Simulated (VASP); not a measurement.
# Li15Nb16AlO48 (a cell with a defect) in VASP: notebook

Li15Nb16AlO48 (a cell with a defect) is run at these levels: PBE; tasks: single point.

Program: VASP 6.6.1. These are calculated values, not measurements. Logs are shortened: lines on timing, memory, paths and dates and some standing lists are left out, and cuts for length are marked.

## (1) The cell of the first run

The cell holds a defect, 80 atoms: a = 11.101 Å, b = 11.101 Å, c = 11.101 Å, α = 55.75°, β = 55.75°, γ = 55.75°.

## (2) Single point, PBE

Contents of INCAR:

```
SYSTEM = Li15Nb16AlO48
PREC     = Accurate       ! precision mode
ENCUT    = 650            ! plane-wave cutoff, eV
EDIFF    = 1E-6           ! SCF threshold, eV
ISMEAR   = -1             ! smearing method
SIGMA    = 0.01           ! smearing width, eV
LREAL    = Auto         
LASPH    = .TRUE.         ! aspherical terms in the spheres
NELM     = 120            ! most SCF steps
ALGO     = Normal         ! electronic algorithm
ISIF     = 2              ! what is computed and relaxed
LWAVE    = .FALSE.        ! write WAVECAR
LCHARG   = .FALSE.        ! write CHGCAR
GGA      = PE             ! functional
NBANDS   = 318            ! bands
GGA_COMPAT= .FALSE.
```

Contents of KPOINTS:

```
regular mesh
0
G
  1 1 1
  0 0 0
```

Contents of POSCAR:

```
Li15Nb16AlO48
1.0
    5.1899002718      2.9963903190      9.3444465000
   -5.1899002718      2.9963903190      9.3444465000
    0.0000000000     -5.9927806380      9.3444465000
Li Nb O Al
15 16 48 1
Direct
    0.3559610452      0.3589100093      0.3621844980
    0.1078531312      0.1174321039      0.1065887814
    0.3594311849      0.3677217413      0.8582044662
    0.1179622048      0.1101568319      0.6033767793
    0.3584618512      0.8603680779      0.3662099415
    0.1094718436      0.6124096957      0.1070519187
    0.3567573037      0.8717536953      0.8553627417
    0.1073872317      0.6137576699      0.6061318592
    0.8569796637      0.3678375405      0.3602031696
    0.6073298159      0.1127072383      0.1101906285
    0.8575713474      0.3616570046      0.8681302059
    0.6089149109      0.1102742178      0.6096329040
    0.8598008319      0.8642977377      0.3595660799
    0.6191052811      0.6080125610      0.1013972976
    0.8545740751      0.8556892814      0.8582439287
    0.4991323697      0.5074868929      0.4915284522
    0.2495329125      0.2487927080      0.2485992089
    0.5030596042      0.4971057443      0.9984990771
    0.2424718568      0.2610082731      0.7533428180
    0.5011362062      1.0106862522      0.4979099506
    0.2508319910      0.7498873214      0.2449151585
    0.4955139617      0.9999022942      0.9997747001
    0.2388097740      0.7637252999      0.7587784768
    0.9994931431      0.5032546844      0.4962835597
    0.7445862779      0.2589496263      0.2534069175
    1.0041355617      0.5072194789      0.9952018475
    0.7578141982      0.2403447155      0.7517248549
    1.0008810913      0.9979479000      0.4967297910
    0.7459708727      0.7661116191      0.2448200035
    1.0029807816      1.0127289787      0.9964278743
    0.7500025865      0.7495377458      0.7488033100
    0.1382059386      0.3220598195      0.4459833746
    0.3228809800      0.4462601318      0.1342500094
    0.4454276109      0.1390352057      0.3199381111
    0.1960401767      0.0695506553      0.3913261623
    0.3901351447      0.1954505119      0.0692146769
    0.0703760629      0.3864096614      0.1987705032
    0.1427912093      0.3195741181      0.9422605727
    0.3257716694      0.4406759610      0.6328515411
    0.4473709985      0.1381490581      0.8192460614
    0.1896933076      0.0714773265      0.8936030554
    0.3823329690      0.1841218007      0.5788254896
    0.0650747387      0.3923416473      0.6961996678
    0.1449964699      0.8180860430      0.4442993251
    0.3165435961      0.9462593225      0.1374597065
    0.4499614861      0.6401390773      0.3121567782
    0.1949192439      0.5708345500      0.3891375656
    0.3882114383      0.6963948300      0.0653146818
    0.0700913663      0.8837550197      0.1964469257
    0.1451412613      0.8179835112      0.9433681857
    0.3266163419      0.9343634275      0.6397891802
    0.4739397321      0.6261153041      0.7998329440
    0.1933330283      0.5706238587      0.8934865608
    0.4034754593      0.6807309024      0.5782578278
    0.0695070075      0.8889230110      0.6946750905
    0.6422473410      0.3191748806      0.4461311956
    0.8298456915      0.4318003584      0.1352619306
    0.9488542081      0.1326175487      0.3194026792
    0.6920143725      0.0669600629      0.3940319785
    0.8829911023      0.1839140466      0.0790330286
    0.5678374225      0.3908877575      0.1942451666
    0.6437780131      0.3177197141      0.9474146493
    0.8012645483      0.4691732958      0.6306363413
    0.9443958293      0.1466443149      0.8152538620
    0.6959518508      0.0698511298      0.8879020012
    0.8910499955      0.1949677340      0.5689251243
    0.5769666256      0.3983849794      0.6954657033
    0.6347188981      0.7982215617      0.4651614428
    0.8237035886      0.9347137795      0.1412170260
    0.9496210966      0.6372285943      0.3189649895
    0.6925858205      0.5691593194      0.4060067904
    0.8798326785      0.6857549302      0.0812518363
    0.5641411391      0.8932131922      0.1966845184
    0.6400826460      0.8212201271      0.9459999387
    0.8213432475      0.9450983388      0.6394661438
    0.9448553047      0.6433742432      0.8195971826
    0.6978146587      0.5692077653      0.8929461266
    0.8918684148      0.6972467470      0.5688593614
    0.5700406882      0.8867906641      0.7005037762
    0.6032140404      0.6041539590      0.5999949876
```

Potentials or basis: VASP PAW PBE potentials, release 64 (Li_sv, Nb_sv, O, Al).

On the command line:

```bash
cat potpaw_PBE.64/Li_sv/POTCAR potpaw_PBE.64/Nb_sv/POTCAR potpaw_PBE.64/O/POTCAR potpaw_PBE.64/Al/POTCAR > POTCAR
mpirun -np 1 vasp_gam > vasp.out
```

OUTCAR:

```text
SYSTEM = Li15Nb16AlO48
   PREC = Accurate
   ENCUT = 650
   EDIFF = 1E-6
   ISMEAR = -1
   LREAL = Auto
   LASPH = .TRUE.
   NELM = 120
   ISIF = 2
   GGA = PE

 ion  position               nearest neighbor table
   1  0.356  0.359  0.362-  47 2.07  61 2.10  42 2.13  32 2.24  34 2.28
   2  0.108  0.117  0.107-  38 2.02  58 2.04  45 2.07  41 2.26
   3  0.359  0.368  0.858-  53 2.03  36 2.09  67 2.13
   4  0.118  0.110  0.603-  32 2.04  51 2.10  64 2.12  35 2.23
   5  0.358  0.860  0.366-  35 2.04  73 2.05  54 2.16  44 2.25
   6  0.109  0.612  0.107-  50 2.05  70 2.06  33 2.09  53 2.23
   7  0.357  0.872  0.855-  41 2.02  79 2.03  48 2.09  51 2.26  50 2.27
   8  0.107  0.614  0.606-  44 2.04  76 2.09  39 2.14  78 2.22  47 2.26
   9  0.857  0.368  0.360-  37 2.05  71 2.06  66 2.09  56 2.28
  10  0.607  0.113  0.110-  62 2.05  34 2.05  69 2.15  36 2.27
  11  0.858  0.362  0.868-  77 2.02  43 2.07  60 2.09  62 2.26
  12  0.609  0.110  0.610-  40 2.05  56 2.07  75 2.09  59 2.26
  13  0.860  0.864  0.360-  59 2.03  49 2.04  78 2.07
  14  0.619  0.608  0.101-  74 2.05  46 2.09  57 2.11  77 2.17
  15  0.855  0.856  0.858-  65 2.09  55 2.12  72 2.17  76 2.18  74 2.18  75 2.21
  16  0.499  0.507  0.492-  46 1.86  39 1.90  56 1.92  54 2.09  71 2.15  67 2.30  80 2.89
  17  0.250  0.249  0.249-  37 1.86  36 1.88  35 1.88  34 2.17  33 2.19  32 2.19
[... 47 lines left out ...]
  65  0.696  0.070  0.888-  27 1.85  15 2.09  22 2.20
  66  0.891  0.195  0.569-  27 1.87   9 2.09  28 2.19
  67  0.577  0.398  0.695-  27 1.93  80 2.03   3 2.13  16 2.30
  68  0.635  0.798  0.465-  80 1.91  20 2.08  29 2.17
  69  0.824  0.935  0.141-  29 1.96  30 2.02  10 2.15
  70  0.950  0.637  0.319-  24 1.84   6 2.06  29 2.23
  71  0.693  0.569  0.406-  80 1.97  29 2.05   9 2.06  16 2.15
  72  0.880  0.686  0.081-  29 1.90  26 2.08  15 2.17
  73  0.564  0.893  0.197-  29 1.87   5 2.05  22 2.17
  74  0.640  0.821  0.946-  22 1.88  14 2.05  15 2.18  31 2.19
  75  0.821  0.945  0.639-  28 1.88  12 2.09  31 2.17  15 2.21
  76  0.945  0.643  0.820-  26 1.88   8 2.09  31 2.16  15 2.18
  77  0.698  0.569  0.893-  31 1.89  11 2.02  14 2.17  18 2.17
  78  0.892  0.697  0.569-  31 1.88  13 2.07  24 2.17   8 2.22
  79  0.570  0.887  0.701-  31 1.86   7 2.03  20 2.19
  80  0.603  0.604  0.600-  68 1.91  52 1.92  63 1.94  71 1.97  54 1.99  67 2.03  16 2.89  29 3.08
                            27 3.14  23 3.17

  LATTYP: Found a trigonal (rhomboedric) cell.
 ALAT       =    11.1009954584
 COS(alpha) =     0.5628563533

  Lattice vectors:

 A1 = (   5.1899002718,   2.9963903190,   9.3444465000)
 A2 = (  -5.1899002718,   2.9963903190,   9.3444465000)
 A3 = (   0.0000000000,  -5.9927806380,   9.3444465000)

Analysis of symmetry for initial positions (statically):
=====================================================================
 Subroutine PRICEL returns:
[... 264 lines left out ...]
   TEBEG  =    0.0;   TEEND  =   0.0 temperature during run
   PSTRESS=    0.0 pullay stress
   NELECT =     544.0000    total number of electrons
   NUPDOWN=      -1.0000    fix difference up-down
   EMIN   =  10.00;   EMAX   =-10.00  energy-range for DOS
   EFERMI =   0.00;   METHOD = LEGACY
   ISMEAR =    -1;   SIGMA  =   0.01  broadening in eV -4-tet -1-fermi 0-gaus
   EFERMI_NEDOS =   21; number of points for ismear=-14 and -15
   IALGO  =     38    algorithm
   IMIX   =      4    mixing-type and parameters
     AMIX     =   0.40;   BMIX     =  1.00
     AMIX_MAG =   1.60;   BMIX_MAG =  1.00
  volume/ion in A,a.u.               =      10.90        73.55
  Fermi-wavevector in a.u.,A,eV,Ry     =   1.398901  2.643540 26.625577  1.956925
  Thomas-Fermi vector in A             =   2.522014
   LORBIT       =      0    0 simple, 1 ext, 2 COOP (PROOUT), +10 PAW based schemes
   GGA     = PE    functional components
   LHFCALC =     F    Hartree Fock is set to
   AEXX    =    0.0000 exact exchange contribution
   IVDW    =     0    specifies the selected vdW correction
   LEPSILON=     F    determine dielectric tensor
   LRPA    =     F    only Hartree local field effects (RPA)
 non-spin polarized calculation
  energy-cutoff  :      650.00
  volume of cell :      871.89
 maximum number of plane-waves:     16415
 NGX is ok and might be reduce to    96

 number of electron     543.9999991 magnetization

 Free energy of the ion-electron system (eV)
  ---------------------------------------------------
  ext. energy  EPLUGINS =         0.00000000
  ---------------------------------------------------
  free energy    TOTEN  =      -641.71465399 eV

  energy without entropy =     -641.71465399  energy(sigma->0) =     -641.71465399

 E-fermi :   6.7973     XC(G=0): -10.7054

 val. band max:        6.5947714879   @ k =   0.0000   0.0000   0.0000
 cond. band min:       7.0000350229   @ k =   0.0000   0.0000   0.0000
 fundamental gap:      0.4052635350
 Fermi energy:         6.7972953414

 k-point     1 :       0.0000    0.0000    0.0000
  band No.  band energies     occupation
      1     -50.9075      2.00000
      2     -50.8766      2.00000
      3     -50.8492      2.00000
      4     -50.8292      2.00000
      5     -50.7924      2.00000
      6     -50.7593      2.00000
[... 276 lines left out ...]
    283       7.4700      0.00000
    284       7.5559      0.00000
 [bands above 284 left out]

------------------------ aborting loop because EDIFF is reached ----------------------------------------

  FORCE on cell =-STRESS in cart. coord.  units (eV):
  Direction    XX          YY          ZZ          XY          YZ          ZX
  --------------------------------------------------------------------------------------
  -------------------------------------------------------------------------------------
  Total       -2.9550637     -7.6909287     -1.5954789     -3.5930414     -2.1126002      3.0545809
  in kB       -5.4301922    -14.1327650     -2.9318342     -6.6025329     -3.8820906      5.6130639
  external PRESSURE =      -7.4982638 kB  Pullay stress =       0.0000000 kB

 VOLUME and BASIS-vectors are now :
 -----------------------------------------------------------------------------
  energy-cutoff  :      650.00
  volume of cell :      871.89
      direct lattice vectors                 reciprocal lattice vectors
     5.189900272  2.996390319  9.344446500     0.096340965  0.055622482  0.035671811
    -5.189900272  2.996390319  9.344446500    -0.096340965  0.055622482  0.035671811
     0.000000000 -5.992780638  9.344446500     0.000000000 -0.111244964  0.035671811

 POSITION                                       TOTAL-FORCE (eV/Angst)
 -----------------------------------------------------------------------------------
     -0.01530     -0.02846     10.06449        -0.001671     -0.004436      0.000394
     -0.04971      0.03628      3.10118         0.001502     -0.000460     -0.001144
     -0.04303     -2.96420     14.81429         0.001894      0.000666     -0.002758
      0.04051     -2.93237      7.76987        -0.001222      0.001390      0.000278
     -2.60484      1.45747     14.81132        -0.002495     -0.002019     -0.001982
     -2.61020      1.52150      7.74592        -0.001094      0.002846     -0.000122
[... 72 lines left out ...]
     -1.64390      0.16727     20.15910         0.002091      0.009000     -0.016358
     -0.00488      0.02211     16.88881         0.001238      0.000634      0.014509
 -----------------------------------------------------------------------------------
    total drift:                               -0.025267      0.003784      0.017136

  FREE ENERGIE OF THE ION-ELECTRON SYSTEM (eV)
  ---------------------------------------------------
  free  energy   TOTEN  =      -641.7146539891 eV

  energy  without entropy=     -641.7146539877  energy(sigma->0) =     -641.71465399
```

Wall time 43 min (1 thread of Intel Xeon 8259CL, shared host); peak memory 1.7 GiB.

Results:

- Free energy: -641.7147 eV
- Pressure: -0.7 GPa
- Largest force: 0.039 eV/Å

Forces in eV/Å, atoms in the order of the input:
```
Li  -0.002 -0.004  0.000
Li   0.002  0.000 -0.001
Li   0.002  0.001 -0.003
Li  -0.001  0.001  0.000
Li  -0.002 -0.002 -0.002
Li  -0.001  0.003  0.000
Li   0.000  0.000 -0.004
Li   0.001  0.001 -0.003
Li   0.000 -0.002 -0.002
Li  -0.001 -0.001  0.001
Li  -0.003  0.001 -0.005
Li   0.000  0.001  0.000
Li   0.004  0.000 -0.001
Li   0.003 -0.007 -0.001
Li   0.001 -0.001 -0.002
Nb   0.009 -0.011  0.018
Nb   0.001 -0.007  0.038
Nb  -0.006 -0.004  0.031
Nb   0.007 -0.001  0.008
Nb  -0.003 -0.001  0.026
Nb  -0.007 -0.008  0.032
Nb  -0.007 -0.010  0.032
Nb   0.003 -0.003  0.016
Nb   0.006 -0.015  0.029
Nb   0.007  0.008  0.013
Nb   0.006 -0.019  0.014
Nb  -0.005  0.005  0.033
Nb   0.007  0.007  0.035
Nb   0.016  0.009  0.021
Nb  -0.006 -0.006  0.020
Nb   0.003  0.006  0.031
O   -0.006  0.008 -0.010
O    0.009 -0.001 -0.009
O    0.001 -0.009 -0.005
O   -0.007 -0.001 -0.008
O    0.006 -0.004 -0.009
O   -0.001  0.010 -0.012
O   -0.011  0.014 -0.005
O    0.009  0.004 -0.013
O   -0.009 -0.005 -0.017
O   -0.015  0.012  0.001
O   -0.005 -0.017  0.000
O    0.014  0.008  0.000
O   -0.004  0.005 -0.010
O    0.010  0.009 -0.007
O   -0.004 -0.006 -0.012
O   -0.006  0.002 -0.009
O    0.010  0.002 -0.015
O    0.000  0.011 -0.014
O   -0.003  0.014 -0.011
O    0.011 -0.002 -0.008
O    0.000 -0.014 -0.003
O   -0.014  0.008  0.000
O   -0.006 -0.008 -0.007
O    0.008  0.006 -0.003
O   -0.012  0.006 -0.008
O    0.014  0.002 -0.009
O   -0.016 -0.003 -0.019
O   -0.013  0.011 -0.001
O   -0.003 -0.016  0.003
O    0.017  0.008 -0.002
O   -0.001  0.008 -0.012
O    0.009  0.009 -0.004
O   -0.002 -0.012 -0.013
O   -0.005 -0.004 -0.010
O    0.002 -0.006 -0.008
O    0.013  0.002 -0.006
O   -0.011  0.007 -0.004
O    0.007  0.001 -0.012
O   -0.013 -0.003 -0.019
O   -0.007  0.013 -0.006
O   -0.003 -0.011 -0.001
O    0.006  0.011 -0.004
O    0.005  0.011 -0.013
O    0.008 -0.011 -0.012
O   -0.009 -0.005 -0.007
O   -0.011 -0.004 -0.013
O    0.003 -0.010 -0.010
O    0.002  0.009 -0.016
Al   0.001  0.001  0.015
```

Caveat: the k points lie up to 0.73 Å⁻¹ apart.

(Part 1 of 2 ends here.)
